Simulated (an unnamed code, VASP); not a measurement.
Two plane-wave programs on GaP

The input POSCAR:

```
GaP
1.0
    3.9933436661      0.0000000000      0.0000000000
   -1.9966718331      3.4583370609      0.0000000000
    0.0000000000      0.0000000000      5.9289526851
Ga P
2 2
Direct
    0.3333333333      0.6666666667      0.2500000000
    0.6666666667      0.3333333333      0.7500000000
    0.6666666667      0.3333333333      0.2500000000
    0.3333333333      0.6666666667      0.7500000000
```

File INCAR.step1:

```
PREC = Accurate
ENCUT = 520
EDIFF = 1E-5
ISMEAR = -1
SIGMA = 0.02
LREAL = False
LASPH = True
NELM = 100
ALGO = Normal
ISIF = 2
LWAVE = True
LCHARG = False
NBANDS = 26
GGA = PE
KPAR = 4
```

The input INCAR.step2:

```
PREC = Accurate
ENCUT = 520
EDIFF = 1E-6
ISMEAR = -1
SIGMA = 0.02
LREAL = False
LASPH = True
NELM = 100
ALGO = Normal
ISIF = 2
LWAVE = False
LCHARG = False
GGA = PE
LHFCALC = True
HFSCREEN = 0.2079
PRECFOCK = Normal
NBANDS = 26
ISTART = 1
KPAR = 4
```

The input KPOINTS:

```
Automatic mesh
0
Gamma
  6 6 4
```

Input for the unnamed code:

```yaml
crystal:
  lattice:
    - [3.9933436661, 0.0, 0.0]
    - [-1.9966718331, 3.4583370609, 0.0]
    - [0.0, 0.0, 5.9289526851]
  atoms:
    - { symbol: Ga, position: [0.3333333333, 0.6666666667, 0.25] }
    - { symbol: Ga, position: [0.6666666667, 0.3333333333, 0.75] }
    - { symbol: P, position: [0.6666666667, 0.3333333333, 0.25] }
    - { symbol: P, position: [0.3333333333, 0.6666666667, 0.75] }
kpoints:
  mp_grid: { grid: [6, 6, 4] }
hamiltonian:
  xc: hse06
scf:
  occupations: { method: fermi_dirac, width: 0.02 }
  n_extra_bands: 5
output:
  forces: true
  stress: true
  eigenvalues: true
  write_density: true
  write_potential: true
  elf: true
  volumetric_format: npy
```

Alike in both runs: task single point; functional HSE06; k mesh 6 × 6 × 4; occupations fermi-dirac, width 0.02 eV; no spin polarisation.

|  | VASP | unnamed code |
| --- | --- | --- |
| version | VASP 6.6.1 | unnamed code |
| potentials or method | VASP PAW PBE potentials, release 64 (Ga_d, P) | plane waves, PAW |
| plane-wave cutoff (eV) | 520 | 420 |
| valence electrons in the cell | 36 | 36 |

The unnamed code gave:

- pressure (GPa): 0.5
- traceless stress, the component that is largest in VASP (GPa): -0.05

**Question.** Estimate VASP's values.

**Answer.** Pressure (GPa): 0.3; traceless stress, the component that is largest in VASP (GPa): 0.11.

The functional is the same, so the differences come from potentials, cutoffs and numerics. The unnamed code's warnings: filled band counts differ across k points, stress exchange threshold loose, stress scf threshold loose.

Cost of the runs:

- unnamed code: 92 s of wall time on 2 threads of an Arm Neoverse N1, started by `dft run input.yaml --threads 2 --pin off --max-ram 2211MiB --backend cpu --events-out ev --progress --plain --runs-dir out`.

Each run was timed once on a shared host, so it is rough. A time includes anything else that the run computed. The unnamed code was a development build.
